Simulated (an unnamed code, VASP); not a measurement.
**One calculation of MoS2, two programs**

Contents of INCAR:

```
PREC = Accurate
ENCUT = 520
EDIFF = 1E-6
ISMEAR = -1
SIGMA = 0.02
LREAL = F
LASPH = T
NELM = 100
ALGO = Normal
ISIF = 2
LWAVE = F
LCHARG = F
GGA = PE
NBANDS = 20
```

The input KPOINTS:

```
regular mesh
0
Gamma
  10 10 10
```

Contents of POSCAR:

```
MoS2
1.0
    1.5944652019      0.9285028672      6.1939396871
   -1.5807162629      0.9046890062      6.1939396871
   -0.0137489391     -1.8331918734      6.1939396871
Mo S
1 2
Direct
   -0.0009231340      0.0009277351     -0.0000504097
    0.4175322251      0.4164487398      0.4170179179
    0.2500575757      0.2492901918      0.2496991585
```

Input for the unnamed code:

```yaml
crystal:
  lattice:
    - [1.5944652019, 0.9285028672, 6.1939396871]
    - [-1.5807162629, 0.9046890062, 6.1939396871]
    - [-0.0137489391, -1.8331918734, 6.1939396871]
  atoms:
    - { symbol: Mo, position: [-0.000923134, 0.0009277351, -5.04097e-05] }
    - { symbol: S, position: [0.4175322251, 0.4164487398, 0.4170179179] }
    - { symbol: S, position: [0.2500575757, 0.2492901918, 0.2496991585] }
kpoints:
  mp_grid: { grid: [10, 10, 10] }
  band_path:
    path:
      - [0.0, 0.0, 0.0]
      - [-0.5, -0.5, -0.5]
      - [-0.5, -0.1812659202, -0.8187340798]
      - [-0.1812659202, 0.1812659202, -0.5]
      - [0.0, 0.0, -0.5]
      - [0.0, 0.3406329601, -0.3406329601]
      - [-0.3406329601, 0.0, -0.6593670399]
      - [-0.5, 0.0, -0.5]
      - [-0.1631393282, 0.1631393282, -0.5]
      - [0.0, -0.182292, 0.179688]
    npoints: 1
hamiltonian:
  xc: pbe
scf:
  occupations: { method: fermi_dirac, width: 0.02 }
  n_extra_bands: 4
output:
  forces: true
  stress: true
  eigenvalues: true
  write_density: true
  write_potential: true
  elf: true
  volumetric_format: npy
```

Change from the starting cell: shear_xy strain +1.5%.

Alike in both runs: task single point; functional PBE; k mesh 10 × 10 × 10; occupations fermi-dirac, width 0.02 eV; no spin polarisation.

|  | VASP | unnamed code |
| --- | --- | --- |
| version | VASP 6.6.1 | unnamed code |
| potentials or method | VASP PAW PBE potentials, release 64 (Mo_sv, S) | plane waves, PAW |
| plane-wave cutoff (eV) | 520 | 420 |
| valence electrons in the cell | 26 | 26 |

|  | VASP | unnamed code | unnamed code less VASP |
| --- | --- | --- | --- |
| gap on the k mesh at the Fermi level (eV) | 0.98 | 0.97 | -0.015 |
| pressure (GPa) | 2.3 | 2.4 | +0.13 |
| traceless stress, the component that is largest in VASP (GPa) | -1.22 | -1.22 | 0.000 |
| rms of the force components (eV/Å) | 0.046 | 0.052 | +0.0063 |

Atom by atom the forces differ by 0.006 eV/Å (rms over components).

Cost of the runs:

- unnamed code: 35 s of wall time on 2 threads of an Arm Neoverse V1, started by `dft run input.yaml --threads 2 --pin off --max-ram 2211MiB --backend cpu --events-out ev --progress --plain --runs-dir out`.

Each time is that of a single run on a shared host, so it is rough. A run may also have computed things that aren't shown. The unnamed code was a development build.
